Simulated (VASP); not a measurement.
# PdS2 in VASP: single point with PBE+D3(BJ)

Aim: the single point of PdS2 with PBE+D3(BJ).

Program: VASP 6.6.1. These are calculated values, not measurements. Logs are shortened: lines on timing, memory, paths and dates and some standing lists are left out, and cuts for length are marked.

### 1 The cell of the first run

The cell holds a slab with vacuum, 3 atoms: a = 3.156 Å, b = 3.156 Å, c = 19.963 Å, α = 90.00°, β = 90.00°, γ = 120.00°.

### 2 Single point, PBE+D3(BJ)

Contents of INCAR:

```
SYSTEM = PdS2
PREC     = Accurate       ! precision mode
ENCUT    = 400            ! plane-wave cutoff, eV
EDIFF    = 1E-6           ! SCF threshold, eV
ISMEAR   = 0              ! smearing method
SIGMA    = 0.05           ! smearing width, eV
LREAL    = .FALSE.        ! projectors in reciprocal space
LASPH    = .TRUE.         ! aspherical terms in the spheres
NELM     = 120            ! most SCF steps
ALGO     = Normal         ! electronic algorithm
ISIF     = 2              ! what is computed and relaxed
LWAVE    = .FALSE.        ! write WAVECAR
LCHARG   = .FALSE.        ! write CHGCAR
LDIPOL   = .TRUE.       
IDIPOL   = 3            
DIPOL    = 0.5 0.5 0.500
GGA      = PE             ! functional
IVDW     = 12             ! dispersion correction
NBANDS   = 18             ! bands
GGA_COMPAT= .FALSE.      
NELMDL   = -8
```

Contents of KPOINTS:

```
regular mesh
0
G
  12 12 1
  0 0 0
```

Contents of POSCAR:

```
PdS2
1.0
    3.1564498400      0.0000000000      0.0000000000
   -1.5782249200      2.7335657500      0.0000000000
    0.0000000000      0.0000000000     19.9633439138
Pd S
1 2
Direct
    0.0000000000      0.0000000000      0.5000000000
    0.3333333300      0.6666666700      0.5742196279
    0.3333333300      0.6666666700      0.4257803721
```

Potentials or basis: VASP PAW PBE potentials, release 64 (Pd, S).

Started as:

```
$ cat potpaw_PBE.64/Pd/POTCAR potpaw_PBE.64/S/POTCAR > POTCAR
$ mpirun -np 1 vasp_std > vasp.out
```

OUTCAR:

```text
SYSTEM = PdS2
   PREC = Accurate
   ENCUT = 400
   EDIFF = 1E-6
   ISMEAR = 0
   LREAL = .FALSE.
   LASPH = .TRUE.
   NELM = 120
   ISIF = 2
   GGA = PE
   IVDW = 12
   NELMDL = -8
 IVDW          = 12

 ion  position               nearest neighbor table
   1  0.000  0.000  0.500-   2 2.35   3 2.35   2 2.35   3 2.35   2 2.35   3 2.35
   2  0.333  0.667  0.574-   1 2.35   1 2.35   1 2.35
   3  0.333  0.667  0.426-   1 2.35   1 2.35   1 2.35

  LATTYP: Found a hexagonal cell.
 ALAT       =     3.1564498400
 C/A-ratio  =     6.3246194065

  Lattice vectors:

 A1 = (   3.1564498400,   0.0000000000,   0.0000000000)
 A2 = (  -1.5782249200,   2.7335657500,   0.0000000000)
 A3 = (   0.0000000000,   0.0000000000,  19.9633439138)

Analysis of symmetry for initial positions (statically):
=====================================================================
 Subroutine PRICEL returns:
 Original cell was already a primitive cell.

 Routine SETGRP: Setting up the symmetry group for a
 hexagonal supercell.

 Subroutine GETGRP returns: Found 12 space group operations
 (whereof 12 operations were pure point group operations)
 out of a pool of 24 trial point group operations.

The static configuration has the point symmetry D_3h.

Analysis of symmetry for dynamics (positions and initial velocities):
=====================================================================
 Subroutine PRICEL returns:
 Original cell was already a primitive cell.

 Routine SETGRP: Setting up the symmetry group for a
 hexagonal supercell.

 Subroutine GETGRP returns: Found 12 space group operations
 (whereof 12 operations were pure point group operations)
 out of a pool of 24 trial point group operations.

The dynamic configuration has the point symmetry D_3h.

 Subroutine INISYM returns: Found 12 space group operations
 (whereof 12 operations are pure point group operations),
 and found     1 'primitive' translations

----------------------------------------------------------------------------------------

                                     Primitive cell

  volume of cell :     172.2510

  direct lattice vectors                    reciprocal lattice vectors
     3.156449840  0.000000000  0.000000000     0.316811624  0.182911276  0.000000000
    -1.578224920  2.733565750  0.000000000     0.000000000  0.365822552  0.000000000
     0.000000000  0.000000000 19.963343914     0.000000000  0.000000000  0.050091808

  length of vectors
     3.156449840  3.156449842 19.963343914     0.365822553  0.365822552  0.050091808

  position of ions in fractional coordinates (direct lattice)
     0.000000000  0.000000000  0.500000000
     0.333333330  0.666666670  0.574219628
     0.333333330  0.666666670  0.425780372

  ion indices of the primitive-cell ions
   primitive index   ion index
                 1           1
                 2           2
                 3           3

----------------------------------------------------------------------------------------

 KPOINTS: regular mesh

Automatic generation of k-mesh.
 Grid dimensions read from file:
 generate k-points for:   12   12    1

 Generating k-lattice:

  Cartesian coordinates                     Fractional coordinates (reciprocal lattice)
     0.026400969  0.015242606  0.000000000     0.083333333  0.000000000  0.000000000
     0.000000000  0.030485213  0.000000000     0.000000000  0.083333333  0.000000000
     0.000000000  0.000000000  0.050091808     0.000000000  0.000000000  1.000000000

  Length of vectors
     0.030485213  0.030485213  0.050091808

  Shift w.r.t. Gamma in fractional coordinates (k-lattice)
     0.000000000  0.000000000  0.000000000

 Subroutine IBZKPT returns following result:
 ===========================================

 Found     19 irreducible k-points:

 Following reciprocal coordinates:
            Coordinates               Weight
  0.000000  0.000000  0.000000      1.000000
  0.083333 -0.000000  0.000000      6.000000
  0.166667 -0.000000  0.000000      6.000000
  0.250000 -0.000000  0.000000      6.000000
  0.333333 -0.000000  0.000000      6.000000
  0.416667 -0.000000  0.000000      6.000000
[... 11 lines left out ...]
  0.333333  0.250000  0.000000     12.000000
  0.333333  0.333333  0.000000      2.000000
   k-points           NKPTS =     19   k-points in BZ     NKDIM =     19   number of bands    NBANDS=     18
   number of dos      NEDOS =    301   number of ions     NIONS =      3
   total plane-waves  NPLWV =  80640
   dimension x,y,z NGX =    24 NGY =   24 NGZ =  140
   dimension x,y,z NGXF=    48 NGYF=   48 NGZF=  280
   ions per type =               1   2
   NGX,Y,Z   is equivalent  to a cutoff of  12.64, 12.64, 11.66 a.u.
   NGXF,Y,Z  is equivalent  to a cutoff of  25.28, 25.28, 23.32 a.u.
 SYSTEM =  PdS2
   PREC   = accura    normal or accurate (medium, high low for compatibility)
   ISTART =      0    job   : 0-new  1-cont  2-samecut
   ICHARG =      2    charge: 1-file 2-atom 10-const
   ISPIN  =      1    spin polarized calculation?
   LNONCOLLINEAR =      F non collinear calculations
   LSORBIT =      F    spin-orbit coupling
   LASPH  =      T    aspherical Exc in radial PAW
   ENCUT  =  400.0 eV  29.40 Ry    5.42 a.u.   5.15  5.15 32.56*2*pi/ulx,y,z
   NELM   =    120;   NELMIN=  2; NELMDL= -8     # of ELM steps
   EDIFF  = 0.1E-05   stopping-criterion for ELM
   LREAL  =      F    real-space projection
   EDIFFG = 0.1E-04   stopping-criterion for IOM
   NSW    =      0    number of steps for IOM
   IBRION =     -1    ionic relax: 0-MD 1-quasi-New 2-CG
   NFREE  =      0    steps in history (QN), initial steepest desc. (CG)
   ISIF   =      2    stress and relaxation
   ISYM   =      2    0-nonsym 1-usesym 2-fastsym
   POTIM  = 0.5000    time-step for ionic-motion
   TEBEG  =    0.0;   TEEND  =   0.0 temperature during run
   PSTRESS=    0.0 pullay stress
   NELECT =      22.0000    total number of electrons
   NUPDOWN=      -1.0000    fix difference up-down
   EMIN   =  10.00;   EMAX   =-10.00  energy-range for DOS
   EFERMI =   0.00;   METHOD = LEGACY
   ISMEAR =     0;   SIGMA  =   0.05  broadening in eV -4-tet -1-fermi 0-gaus
   EFERMI_NEDOS =   21; number of points for ismear=-14 and -15
   IALGO  =     38    algorithm
   IMIX   =      4    mixing-type and parameters
     AMIX     =   0.40;   BMIX     =  1.00
     AMIX_MAG =   1.60;   BMIX_MAG =  1.00
  volume/ion in A,a.u.               =      57.42       387.47
  Fermi-wavevector in a.u.,A,eV,Ry     =   0.824445  1.557976  9.248016  0.679710
  Thomas-Fermi vector in A             =   1.936131
   LORBIT       =      0    0 simple, 1 ext, 2 COOP (PROOUT), +10 PAW based schemes
   GGA     = PE    functional components
   LHFCALC =     F    Hartree Fock is set to
   AEXX    =    0.0000 exact exchange contribution
   IVDW    =    12    specifies the selected vdW correction
   LEPSILON=     F    determine dielectric tensor
   LRPA    =     F    only Hartree local field effects (RPA)
 non-spin polarized calculation
 Gauss-broadening in eV      SIGMA  =   0.05
  energy-cutoff  :      400.00
  volume of cell :      172.25
 maximum number of plane-waves:      3149
 NGX is ok and might be reduce to    24
   NGX = 11   NGY = 11   NGZ = 65

 number of electron      21.9999994 magnetization

 dipolmoment           0.000000      0.000000     -0.000000 electrons x Angstroem

 Free energy of the ion-electron system (eV)
  ---------------------------------------------------
  ext. energy  EPLUGINS =         0.00000000
  ---------------------------------------------------
  free energy    TOTEN  =       -12.33329839 eV

  energy without entropy =      -12.32243976  energy(sigma->0) =      -12.32786908

 E-fermi :  -1.5686     XC(G=0):  -3.8289

 val. band max:       -1.5844636995   @ k =   0.1667  -0.0000   0.0000
 cond. band min:      -1.5559736042   @ k =   0.2500   0.0833   0.0000
 fundamental gap:      0.0284900953
 Fermi energy:        -1.5686131067

 k-point     1 :       0.0000    0.0000    0.0000
  band No.  band energies     occupation
      1     -16.9231      2.00000
      2     -15.4793      2.00000
      3      -8.6181      2.00000
      4      -6.7401      2.00000
      5      -6.7401      2.00000
      6      -6.2221      2.00000
[... 10 lines left out ...]
     17       4.5088      0.00000
     18       5.2146      0.00000

 k-point     2 :       0.0833   -0.0000    0.0000
  band No.  band energies     occupation
      1     -16.8254      2.00000
      2     -15.4228      2.00000
      3      -8.5276      2.00000
      4      -6.8304      2.00000
      5      -6.6498      2.00000
      6      -6.3671      2.00000
[... 10 lines left out ...]
     17       4.8536      0.00000
     18       5.3466      0.00000

 k-point     3 :       0.1667   -0.0000    0.0000
  band No.  band energies     occupation
      1     -16.5450      2.00000
      2     -15.2616      2.00000
      3      -8.3167      2.00000
      4      -7.0169      2.00000
      5      -6.6857      2.00000
      6      -6.4944      2.00000
[... 10 lines left out ...]
     17       5.5552      0.00000
     18       5.7315      0.00000

 k-point     4 :       0.2500   -0.0000    0.0000
  band No.  band energies     occupation
      1     -16.1228      2.00000
      2     -15.0232      2.00000
      3      -8.2215      2.00000
      4      -7.0625      2.00000
      5      -7.0409      2.00000
      6      -6.7405      2.00000
[... 10 lines left out ...]
     17       5.6517      0.00000
     18       6.2194      0.00000

 k-point     5 :       0.3333   -0.0000    0.0000
  band No.  band energies     occupation
      1     -15.6394      2.00000
      2     -14.7586      2.00000
      3      -8.3947      2.00000
      4      -7.3763      2.00000
      5      -7.0258      2.00000
      6      -6.9658      2.00000
[... 10 lines left out ...]
     17       5.9097      0.00000
     18       5.9312      0.00000

 k-point     6 :       0.4167   -0.0000    0.0000
  band No.  band energies     occupation
      1     -15.2294      2.00000
      2     -14.5434      2.00000
      3      -8.6247      2.00000
      4      -7.6387      2.00000
      5      -7.2580      2.00000
      6      -7.1198      2.00000
[... 202 lines left out ...]
 k-point    16 :       0.4167    0.1667    0.0000
  band No.  band energies     occupation
      1     -14.9489      2.00000
      2     -14.3734      2.00000
      3      -8.3776      2.00000
      4      -8.2959      2.00000
      5      -7.2757      2.00000
      6      -6.5549      2.00000
[... 10 lines left out ...]
     17       7.0049      0.00000
     18       7.0242      0.00000

 k-point    17 :       0.2500    0.2500    0.0000
  band No.  band energies     occupation
      1     -15.1033      2.00000
      2     -14.4485      2.00000
      3      -8.2536      2.00000
      4      -8.2332      2.00000
      5      -6.6247      2.00000
      6      -6.5377      2.00000
[... 10 lines left out ...]
     17       6.6990      0.00000
     18       7.6774      0.00000

 k-point    18 :       0.3333    0.2500    0.0000
  band No.  band energies     occupation
      1     -14.8832      2.00000
      2     -14.3216      2.00000
      3      -8.5134      2.00000
      4      -8.0650      2.00000
      5      -7.0312      2.00000
      6      -6.2730      2.00000
[... 10 lines left out ...]
     17       7.5798      0.00000
     18       8.3117      0.00000

 k-point    19 :       0.3333    0.3333    0.0000
  band No.  band energies     occupation
      1     -14.8052      2.00000
      2     -14.2712      2.00000
      3      -8.6482      2.00000
      4      -7.7615      2.00000
      5      -7.0289      2.00000
      6      -6.7279      2.00000
[... 10 lines left out ...]
     17       8.1041      0.00000
     18       8.3579      0.00000

------------------------ aborting loop because EDIFF is reached ----------------------------------------

 vacuum level on the upper side and lower side of the slab       (xc-potential included)        -0.222        -0.222

 Edisp (eV)   -0.93829

 E8    (eV) :    -0.3935

  FORCE on cell =-STRESS in cart. coord.  units (eV):
  Direction    XX          YY          ZZ          XY          YZ          ZX
  --------------------------------------------------------------------------------------
  -------------------------------------------------------------------------------------
  Total       4.75354     4.75354     3.92492     0.00000     0.00000     0.00000
  in kB      44.21464    44.21464    36.50726     0.00000     0.00000     0.00000
  external pressure =       41.65 kB  Pullay stress =        0.00 kB

 VOLUME and BASIS-vectors are now :
 -----------------------------------------------------------------------------
  energy-cutoff  :      400.00
  volume of cell :      172.25
      direct lattice vectors                 reciprocal lattice vectors
     3.156449840  0.000000000  0.000000000     0.316811624  0.182911276  0.000000000
    -1.578224920  2.733565750  0.000000000     0.000000000  0.365822552  0.000000000
     0.000000000  0.000000000 19.963343914     0.000000000  0.000000000  0.050091808

 POSITION                                       TOTAL-FORCE (eV/Angst)
 -----------------------------------------------------------------------------------
      0.00000      0.00000      9.98167         0.000000     -0.000000     -0.000000
     -0.00000      1.82238     11.46334        -0.000000      0.000000      1.348306
     -0.00000      1.82238      8.50000         0.000000      0.000000     -1.348306
 -----------------------------------------------------------------------------------
    total drift:                                0.000016     -0.000009      0.000000

  FREE ENERGIE OF THE ION-ELECTRON SYSTEM (eV)
  ---------------------------------------------------
  free  energy   TOTEN  =       -13.2715848255 eV

  energy  without entropy=      -13.2607261945  energy(sigma->0) =      -13.26615551

 vacuum level on the upper side and lower side of the slab         3.575         3.575
```

Wall time 2.2 min (1 thread of Intel Xeon 8481C, shared host); peak memory 0.28 GiB.

What came out:

```
Free energy                : -13.2716 eV
Largest force              : 1.348 eV/Å
Band gap on the k mesh     : zero (bands 11 and 12 overlap by 1.26 eV)
Dispersion energy per atom : -0.313 eV
```

Forces on the atoms (eV/Å):
```
Pd   0.000  0.000  0.000
S    0.000  0.000  1.348
S    0.000  0.000 -1.348
```

Levels at points of the mesh, in eV from the Fermi level:
```tsv
k point	band 9	band 10	band 11	band 12	band 13	band 14
(0.00, 0.00, 0.00)	-2.47	0.96	0.96	1.17	1.17	4.60
(0.50, 0.00, 0.00)	-3.08	-1.65	-1.37	1.12	1.43	4.40
```

The gap in the log of VASP goes by the Fermi energy; the results here count the filled bands.